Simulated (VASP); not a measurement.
Set up this calculation in VASP 6.6.1, as the native input.

* Task: single point
* Functional: PBE
* Potentials or basis: VASP PAW PBE potentials, release 64 (Si, C)
* Cutoff: 520 eV
* k mesh: 1 × 1 × 1, shifted
* Occupations: fermi-dirac, width 0.01 eV
* Spin: no spin polarisation
* Dipole correction: no
* Further INCAR settings: LREAL = Auto; ALGO = Normal; EDIFF = 1e-06; NBANDS = 83

The structure of Si16C15 (a cell with a defect) lies in POSCAR:

```
Si16C15
1.0
   -4.3797050000      4.3797050000     -4.3797050000
    4.3797050000      4.3797050000      4.3797050000
    4.3797050000     -4.3797050000     -4.3797050000
Si C
16 15
Direct
    0.0049190890      0.0027565547      0.7520536045
   -0.0066229999      0.2465289445      0.4967511225
   -0.0066283460      0.4969792915      0.2462829297
    0.0049241290      0.7522969456      0.0025241808
    0.2486900463      0.0003856266      0.4943857596
    0.2755911112      0.2784078563      0.2782035077
    0.2486823924      0.4945974271      0.0001325405
    0.2381423248      0.7399674901      0.7397289046
    0.4991183823     -0.0046405087      0.2187266262
    0.4991639377      0.2189954704     -0.0048819336
    0.4991341831      0.4963797888      0.7571487109
    0.4991621030      0.7574235557      0.4961611730
    0.7601608159      0.0009935132      0.0007280594
    0.7496138843      0.2508451794      0.7448377957
    0.7227085985      0.5020006284      0.5017295080
    0.7496043521      0.7450718644      0.2506003108
    0.0223827759      0.0106442166      0.0103916731
   -0.0008571399      0.2486818224      0.7484417299
   -0.0240814515      0.4873870295      0.4871706438
   -0.0008490190      0.7486826515      0.2484365170
    0.2444135385     -0.0097819076      0.7378054114
    0.2469711238      0.2523960753      0.5069024096
    0.2469777647      0.5071490849      0.2521609217
    0.2444023906      0.7380527404     -0.0100304639
    0.4991452864      0.0099847288      0.4864725093
    0.4991538438      0.4867617043      0.0097108477
    0.4991410346      0.7486686011      0.7484330547
    0.7538631633     -0.0072003952      0.2447109643
    0.7539006024      0.2449642554     -0.0074635916
    0.7513292598      0.5045808802      0.7590729655
    0.7513138013      0.7593315574      0.5043214767
```

The input as run:

INCAR

```
SYSTEM = Si16C15
PREC     = Accurate       ! precision mode
ENCUT    = 520            ! plane-wave cutoff, eV
EDIFF    = 1E-6           ! SCF threshold, eV
ISMEAR   = -1             ! smearing method
SIGMA    = 0.01           ! smearing width, eV
LREAL    = Auto         
LASPH    = .TRUE.         ! aspherical terms in the spheres
NELM     = 120            ! most SCF steps
ALGO     = Normal         ! electronic algorithm
ISIF     = 2              ! what is computed and relaxed
LWAVE    = .FALSE.        ! write WAVECAR
LCHARG   = .TRUE.         ! write CHGCAR
GGA      = PE             ! functional
LELF     = .TRUE.         ! ELF
LVHAR    = .TRUE.       
NBANDS   = 83             ! bands
GGA_COMPAT= .FALSE.
```

KPOINTS

```
Automatic mesh
0
Gamma
  1 1 1
  0.25 0.25 0.25
```

Potentials or basis: VASP PAW PBE potentials, release 64 (Si, C).

Run with:

```sh
$ cat potpaw_PBE.64/Si/POTCAR potpaw_PBE.64/C/POTCAR > POTCAR
$ mpirun -np 1 vasp_std > vasp.out
```

Results of the run:

| Property | Result |
| --- | --- |
| Pressure | -0.7 GPa |
| Largest force | 0.014 eV/Å |
| Band gap on the k mesh | 1.33 eV |

Caveat: the k points lie up to 1.01 Å⁻¹ apart, too coarse for converged energies, forces and pressures.

Wall time 91 s on 1 thread of Intel Xeon 8481C (shared host), peak memory 0.39 GiB.
